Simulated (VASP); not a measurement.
A run of VASP 6.6.1 is set up as follows.

Contents of INCAR:

```
SYSTEM = Ga3P3H8
ALGO = Normal
EDIFF = 1E-6
ENCUT = 520
GGA = PE
ISIF = 2
ISMEAR = 0
LASPH = .TRUE.
LCHARG = .TRUE.
LELF = .TRUE.
LREAL = .FALSE.
LVHAR = .TRUE.
LWAVE = .FALSE.
NBANDS = 44
NELM = 60
PREC = Accurate
SIGMA = 0.05
```

KPOINTS

```
k-points
0
G
  1 1 9
  0 0 0
```

File POSCAR:

```
Ga3P3H8
1.0
   15.5000000000      0.0000000000      0.0000000000
    0.0000000000     15.2000000000      0.0000000000
    0.0000000000      0.0000000000      3.9707603917
Ga P H
3 3 8
Direct
    0.5000000000      0.5277194192      0.0000000000
    0.3380398169      0.3651002433      0.5000000000
    0.6619601831      0.3651002433      0.5000000000
    0.5000000000      0.6191417841      0.5000000000
    0.6307347915      0.4518304172      0.0000000000
    0.3692652085      0.4518304172      0.0000000000
    0.4302832380      0.6798892972      0.5000000000
    0.5697167620      0.6798892972      0.5000000000
    0.4049936590      0.2888108908      0.5000000000
    0.2379732669      0.3537379624      0.5000000000
    0.6892791711      0.5241149685      0.0000000000
    0.5950063410      0.2888108908      0.5000000000
    0.7620267331      0.3537379624      0.5000000000
    0.3107208289      0.5241149685      0.0000000000
```

Potentials or basis: VASP PAW PBE potentials, release 64 (Ga_d, P, H).

Run with:

```console
$ cat potpaw_PBE.64/Ga_d/POTCAR potpaw_PBE.64/P/POTCAR potpaw_PBE.64/H/POTCAR > POTCAR
$ mpirun -np 1 vasp_std > vasp.out
```

Estimate the largest force.

0.056 eV/Å.

Estimate the band gap on the k mesh.

2.68 eV.

Forces in eV/Å, atoms in the order of the input:
```
Ga   0.000 -0.013  0.000
Ga  -0.004 -0.031  0.000
Ga   0.004 -0.031  0.000
P    0.000  0.049  0.000
P    0.021  0.052  0.000
P   -0.021  0.052  0.000
H    0.023 -0.025  0.000
H   -0.023 -0.025  0.000
H    0.000  0.004  0.000
H    0.004  0.009  0.000
H   -0.026 -0.026  0.000
H    0.000  0.004  0.000
H   -0.004  0.009  0.000
H    0.026 -0.026  0.000
```

Time and hardware: the PBE single point behind this (14 atoms in its input) took 9.6 min on one MPI rank of AMD EPYC 7R13 (Zen 3). The host was shared with other jobs.
